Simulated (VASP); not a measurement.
# MoS2 in VASP: single point with PBEsol+D4

Aim: the single point of MoS2 with PBEsol+D4.

Program: VASP 6.6.1. These are calculated values, not measurements. Logs are shortened: lines on timing, memory, paths and dates and some standing lists are left out, and cuts for length are marked.

## Step 1: The cell of the first run

The cell holds a slab with vacuum, 3 atoms: a = 3.196 Å, b = 3.196 Å, c = 21.320 Å, α = 90.00°, β = 90.00°, γ = 120.00°.

## Step 2: Single point, PBEsol+D4

Contents of INCAR:

```
  PREC = Accurate
  ENCUT = 400
  EDIFF = 1E-6
  ISMEAR = 0
  SIGMA = 0.04
  LREAL = F
  LASPH = T
  NELM = 120
  ALGO = Normal
  ISIF = 2
  LWAVE = F
  LCHARG = F
  LDIPOL = T
  IDIPOL = 3
  DIPOL = 0.5 0.5 0.427
  GGA = PS
  IVDW = 13
  NBANDS = 20
  GGA_COMPAT = F
  NELMDL = -8
```

Contents of KPOINTS:

```
regular mesh
0
Gamma
  12 12 1
```

Contents of POSCAR:

```
MoS2
1.0
    3.1955473422      0.0000000000      0.0000000000
   -1.5977736711      2.7674251773      0.0000000000
    0.0000000000      0.0000000000     21.3200000000
S Mo
2 1
Direct
    0.6666666667      0.3333333333      0.3553046388
    0.6666666667      0.3333333333      0.4995390396
    0.3333333333      0.6666666667      0.4274239806
```

Potentials or basis: VASP PAW PBE potentials, release 64 (S, Mo_sv).

Command:

```console
$ cat potpaw_PBE.64/S/POTCAR potpaw_PBE.64/Mo_sv/POTCAR > POTCAR
$ mpirun -np 1 vasp_std > vasp.out
```

OUTCAR:

```text
PREC = Accurate
   ENCUT = 400
   EDIFF = 1E-6
   ISMEAR = 0
   LREAL = F
   LASPH = T
   NELM = 120
   ISIF = 2
   GGA = PS
   IVDW = 13
   NELMDL = -8

 ion  position               nearest neighbor table
   1  0.667  0.333  0.355-   3 2.40   3 2.40   3 2.40
   2  0.667  0.333  0.500-   3 2.40   3 2.40   3 2.40
   3  0.333  0.667  0.427-   2 2.40   2 2.40   2 2.40   1 2.40   1 2.40   1 2.40

  LATTYP: Found a hexagonal cell.
 ALAT       =     3.1955473422
 C/A-ratio  =     6.6717834902

  Lattice vectors:

 A1 = (   3.1955473422,   0.0000000000,   0.0000000000)
 A2 = (  -1.5977736711,   2.7674251773,   0.0000000000)
 A3 = (   0.0000000000,   0.0000000000,  21.3200000000)

Analysis of symmetry for initial positions (statically):
=====================================================================
 Subroutine PRICEL returns:
 Original cell was already a primitive cell.

 Routine SETGRP: Setting up the symmetry group for a
 hexagonal supercell.

 Subroutine GETGRP returns: Found 12 space group operations
 (whereof  6 operations were pure point group operations)
 out of a pool of 24 trial point group operations.

The static configuration has the point symmetry C_3v.
 The point group associated with its full space group is D_3h.

Analysis of symmetry for dynamics (positions and initial velocities):
=====================================================================
 Subroutine PRICEL returns:
 Original cell was already a primitive cell.

 Routine SETGRP: Setting up the symmetry group for a
 hexagonal supercell.

 Subroutine GETGRP returns: Found 12 space group operations
 (whereof  6 operations were pure point group operations)
 out of a pool of 24 trial point group operations.

The dynamic configuration has the point symmetry C_3v.
 The point group associated with its full space group is D_3h.

 Subroutine INISYM returns: Found 12 space group operations
 (whereof  6 operations are pure point group operations),
 and found     1 'primitive' translations

----------------------------------------------------------------------------------------

                                     Primitive cell

  volume of cell :     188.5421

  direct lattice vectors                    reciprocal lattice vectors
     3.195547342  0.000000000  0.000000000     0.312935436  0.180673358  0.000000000
    -1.597773671  2.767425177  0.000000000     0.000000000  0.361346716  0.000000000
     0.000000000  0.000000000 21.320000000     0.000000000  0.000000000  0.046904315

  length of vectors
     3.195547342  3.195547342 21.320000000     0.361346716  0.361346716  0.046904315

  position of ions in fractional coordinates (direct lattice)
     0.666666667  0.333333333  0.355304639
     0.666666667  0.333333333  0.499539040
     0.333333333  0.666666667  0.427423981

  ion indices of the primitive-cell ions
   primitive index   ion index
                 1           1
                 2           2
                 3           3

----------------------------------------------------------------------------------------

 KPOINTS: regular mesh

Automatic generation of k-mesh.
 Grid dimensions read from file:
 generate k-points for:   12   12    1

 Generating k-lattice:

  Cartesian coordinates                     Fractional coordinates (reciprocal lattice)
     0.026077953  0.015056113  0.000000000     0.083333333  0.000000000  0.000000000
     0.000000000  0.030112226  0.000000000     0.000000000  0.083333333  0.000000000
     0.000000000  0.000000000  0.046904315     0.000000000  0.000000000  1.000000000

  Length of vectors
     0.030112226  0.030112226  0.046904315

  Shift w.r.t. Gamma in fractional coordinates (k-lattice)
     0.000000000  0.000000000  0.000000000

 Subroutine IBZKPT returns following result:
 ===========================================

 Found     19 irreducible k-points:

 Following reciprocal coordinates:
            Coordinates               Weight
  0.000000  0.000000  0.000000      1.000000
  0.083333 -0.000000  0.000000      6.000000
  0.166667 -0.000000  0.000000      6.000000
  0.250000 -0.000000  0.000000      6.000000
  0.333333 -0.000000  0.000000      6.000000
  0.416667 -0.000000  0.000000      6.000000
[... 11 lines left out ...]
  0.333333  0.250000  0.000000     12.000000
  0.333333  0.333333  0.000000      2.000000
   k-points           NKPTS =     19   k-points in BZ     NKDIM =     19   number of bands    NBANDS=     20
   number of dos      NEDOS =    301   number of ions     NIONS =      3
   total plane-waves  NPLWV =  80640
   dimension x,y,z NGX =    24 NGY =   24 NGZ =  140
   dimension x,y,z NGXF=    48 NGYF=   48 NGZF=  280
   ions per type =               2   1
   NGX,Y,Z   is equivalent  to a cutoff of  12.49, 12.49, 10.92 a.u.
   NGXF,Y,Z  is equivalent  to a cutoff of  24.97, 24.97, 21.83 a.u.
 SYSTEM =  unknown system
   PREC   = accura    normal or accurate (medium, high low for compatibility)
   ISTART =      0    job   : 0-new  1-cont  2-samecut
   ICHARG =      2    charge: 1-file 2-atom 10-const
   ISPIN  =      1    spin polarized calculation?
   LNONCOLLINEAR =      F non collinear calculations
   LSORBIT =      F    spin-orbit coupling
   LASPH  =      T    aspherical Exc in radial PAW
   ENCUT  =  400.0 eV  29.40 Ry    5.42 a.u.   5.21  5.21 34.77*2*pi/ulx,y,z
   NELM   =    120;   NELMIN=  2; NELMDL= -8     # of ELM steps
   EDIFF  = 0.1E-05   stopping-criterion for ELM
   LREAL  =      F    real-space projection
   EDIFFG = 0.1E-04   stopping-criterion for IOM
   NSW    =      0    number of steps for IOM
   IBRION =     -1    ionic relax: 0-MD 1-quasi-New 2-CG
   NFREE  =      0    steps in history (QN), initial steepest desc. (CG)
   ISIF   =      2    stress and relaxation
   ISYM   =      2    0-nonsym 1-usesym 2-fastsym
   POTIM  = 0.5000    time-step for ionic-motion
   TEBEG  =    0.0;   TEEND  =   0.0 temperature during run
   PSTRESS=    0.0 pullay stress
   NELECT =      26.0000    total number of electrons
   NUPDOWN=      -1.0000    fix difference up-down
   EMIN   =  10.00;   EMAX   =-10.00  energy-range for DOS
   EFERMI =   0.00;   METHOD = LEGACY
   ISMEAR =     0;   SIGMA  =   0.04  broadening in eV -4-tet -1-fermi 0-gaus
   EFERMI_NEDOS =   21; number of points for ismear=-14 and -15
   IALGO  =     38    algorithm
   IMIX   =      4    mixing-type and parameters
     AMIX     =   0.40;   BMIX     =  1.00
     AMIX_MAG =   1.60;   BMIX_MAG =  1.00
  volume/ion in A,a.u.               =      62.85       424.11
  Fermi-wavevector in a.u.,A,eV,Ry     =   0.845791  1.598314  9.733101  0.715363
  Thomas-Fermi vector in A             =   1.961036
   LORBIT       =      0    0 simple, 1 ext, 2 COOP (PROOUT), +10 PAW based schemes
   GGA     = PS    functional components
   LHFCALC =     F    Hartree Fock is set to
   AEXX    =    0.0000 exact exchange contribution
   IVDW    =    13    specifies the selected vdW correction
   LEPSILON=     F    determine dielectric tensor
   LRPA    =     F    only Hartree local field effects (RPA)
 non-spin polarized calculation
 Gauss-broadening in eV      SIGMA  =   0.04
  energy-cutoff  :      400.00
  volume of cell :      188.54
 maximum number of plane-waves:      3459
 NGX is ok and might be reduce to    24
   NGX = 11   NGY = 11   NGZ = 69

 dipolmoment           0.000000      0.000000     -0.000000 electrons x Angstroem

 number of electron      25.9999998 magnetization

 dipolmoment           0.000000      0.000000      0.000616 electrons x Angstroem

 Free energy of the ion-electron system (eV)
  ---------------------------------------------------
  ext. energy  EPLUGINS =         0.00000000
  ---------------------------------------------------
  free energy    TOTEN  =       -23.39604173 eV

  energy without entropy =      -23.39604173  energy(sigma->0) =      -23.39604173

 E-fermi :  -2.0582     XC(G=0):  -3.5834

 val. band max:       -2.2495033387   @ k =   0.0000   0.0000   0.0000
 cond. band min:      -0.8077790682   @ k =   0.3333   0.3333   0.0000
 fundamental gap:      1.4417242706
 Fermi energy:        -2.0582066554

 k-point     1 :       0.0000    0.0000    0.0000
  band No.  band energies     occupation
      1     -63.1215      2.00000
      2     -37.2993      2.00000
      3     -37.1044      2.00000
      4     -37.1044      2.00000
      5     -16.4608      2.00000
      6     -15.0625      2.00000
[... 12 lines left out ...]
     19       3.3793      0.00000
     20       3.6870      0.00000

 k-point     2 :       0.0833   -0.0000    0.0000
  band No.  band energies     occupation
      1     -63.1191      2.00000
      2     -37.2943      2.00000
      3     -37.1295      2.00000
      4     -37.1100      2.00000
      5     -16.3583      2.00000
      6     -15.0232      2.00000
[... 12 lines left out ...]
     19       3.5133      0.00000
     20       3.9894      0.00000

 k-point     3 :       0.1667   -0.0000    0.0000
  band No.  band energies     occupation
      1     -63.1125      2.00000
      2     -37.2809      2.00000
      3     -37.1980      2.00000
      4     -37.1257      2.00000
      5     -16.0673      2.00000
      6     -14.9115      2.00000
[... 12 lines left out ...]
     19       3.9033      0.00000
     20       4.4604      0.00000

 k-point     4 :       0.2500   -0.0000    0.0000
  band No.  band energies     occupation
      1     -63.1034      2.00000
      2     -37.2903      2.00000
      3     -37.2624      2.00000
      4     -37.1470      2.00000
      5     -15.6381      2.00000
      6     -14.7480      2.00000
[... 12 lines left out ...]
     19       4.5123      0.00000
     20       5.0851      0.00000

 k-point     5 :       0.3333   -0.0000    0.0000
  band No.  band energies     occupation
      1     -63.0943      2.00000
      2     -37.3812      2.00000
      3     -37.2439      2.00000
      4     -37.1682      2.00000
      5     -15.1589      2.00000
      6     -14.5690      2.00000
[... 12 lines left out ...]
     19       5.1888      0.00000
     20       5.5410      0.00000

 k-point     6 :       0.4167   -0.0000    0.0000
  band No.  band energies     occupation
      1     -63.0876      2.00000
      2     -37.4469      2.00000
      3     -37.2303      2.00000
      4     -37.1837      2.00000
      5     -14.7629      2.00000
      6     -14.4258      2.00000
[... 12 lines left out ...]
     19       5.4568      0.00000
     20       5.6590      0.00000

 k-point     7 :       0.5000   -0.0000    0.0000
  band No.  band energies     occupation
      1     -63.0851      2.00000
      2     -37.4707      2.00000
      3     -37.2252      2.00000
      4     -37.1893      2.00000
      5     -14.6049      2.00000
      6     -14.3704      2.00000
[... 12 lines left out ...]
     19       5.5364      0.00000
     20       5.9389      0.00000
[... 162 lines left out ...]
 k-point    15 :       0.3333    0.1667    0.0000
  band No.  band energies     occupation
      1     -63.0851      2.00000
      2     -37.4252      2.00000
      3     -37.2365      2.00000
      4     -37.2253      2.00000
      5     -14.6243      2.00000
      6     -14.3525      2.00000
[... 12 lines left out ...]
     19       6.3109      0.00000
     20       6.3299      0.00000

 k-point    16 :       0.4167    0.1667    0.0000
  band No.  band energies     occupation
      1     -63.0830      2.00000
      2     -37.4411      2.00000
      3     -37.2465      2.00000
      4     -37.2210      2.00000
      5     -14.4864      2.00000
      6     -14.2992      2.00000
[... 12 lines left out ...]
     19       6.7968      0.00000
     20       6.8319      0.00000

 k-point    17 :       0.2500    0.2500    0.0000
  band No.  band energies     occupation
      1     -63.0852      2.00000
      2     -37.4037      2.00000
      3     -37.2585      2.00000
      4     -37.2253      2.00000
      5     -14.6306      2.00000
      6     -14.3465      2.00000
[... 12 lines left out ...]
     19       6.0144      0.00000
     20       6.3526      0.00000

 k-point    18 :       0.3333    0.2500    0.0000
  band No.  band energies     occupation
      1     -63.0818      2.00000
      2     -37.4084      2.00000
      3     -37.2949      2.00000
      4     -37.2185      2.00000
      5     -14.4180      2.00000
      6     -14.2557      2.00000
[... 12 lines left out ...]
     19       5.8577      0.00000
     20       6.9650      0.00000

 k-point    19 :       0.3333    0.3333    0.0000
  band No.  band energies     occupation
      1     -63.0806      2.00000
      2     -37.3818      2.00000
      3     -37.3366      2.00000
      4     -37.2159      2.00000
      5     -14.3414      2.00000
      6     -14.2172      2.00000
[... 12 lines left out ...]
     19       5.3055      0.00000
     20       7.2617      0.00000

------------------------ aborting loop because EDIFF is reached ----------------------------------------

 vacuum level on the upper side and lower side of the slab       (xc-potential included)        -0.182        -0.196

  DFT-D4 for vdW energy calculation

  Edisp (eV):   -0.49442

  FORCE on cell =-STRESS in cart. coord.  units (eV):
  Direction    XX          YY          ZZ          XY          YZ          ZX
  --------------------------------------------------------------------------------------
  -------------------------------------------------------------------------------------
  Total      -2.11215    -2.11215    -0.10771    -0.00000     0.00000     0.00000
  in kB     -17.94845   -17.94845    -0.91526    -0.00000     0.00000     0.00000
  external pressure =      -12.27 kB  Pullay stress =        0.00 kB

 VOLUME and BASIS-vectors are now :
 -----------------------------------------------------------------------------
  energy-cutoff  :      400.00
  volume of cell :      188.54
      direct lattice vectors                 reciprocal lattice vectors
     3.195547342  0.000000000  0.000000000     0.312935436  0.180673358  0.000000000
    -1.597773671  2.767425177  0.000000000     0.000000000  0.361346716  0.000000000
     0.000000000  0.000000000 21.320000000     0.000000000  0.000000000  0.046904315

 POSITION                                       TOTAL-FORCE (eV/Angst)
 -----------------------------------------------------------------------------------
      1.59777      0.92248      7.57509        -0.000000     -0.000000      0.000567
      1.59777      0.92248     10.65017        -0.000000     -0.000000     -0.000567
     -0.00000      1.84495      9.11268         0.000000      0.000000      0.000000
 -----------------------------------------------------------------------------------
    total drift:                                0.000000     -0.000000      0.091943

  FREE ENERGIE OF THE ION-ELECTRON SYSTEM (eV)
  ---------------------------------------------------
  free  energy   TOTEN  =       -23.8904578572 eV

  energy  without entropy=      -23.8904578572  energy(sigma->0) =      -23.89045786

 vacuum level on the upper side and lower side of the slab         3.487         3.473
```

Run time: 67 s. Hardware: 1 thread of Intel Xeon 8481C, shared host; peak memory 0.26 GiB.

Results:

| Quantity | Value |
| --- | --- |
| Free energy | -23.8905 eV |
| Band gap on the k mesh | 1.44 eV (least direct gap 1.61 eV) |
| Dispersion energy per atom | -0.165 eV |

Levels at points of the mesh, in eV from the valence-band top:
```
           k point  band 10  band 11  band 12  band 13  band 14  band 15  band 16  band 17
(0.00, 0.00, 0.00)    -1.78    -1.72    -1.72     0.00     2.64     2.64     2.96     2.96
(0.50, 0.00, 0.00)    -3.37    -1.89    -1.17    -0.75     2.08     2.61     3.79     4.29
```

Caveat: the PAW data sets were made with another functional, which shifts forces and pressure a little.
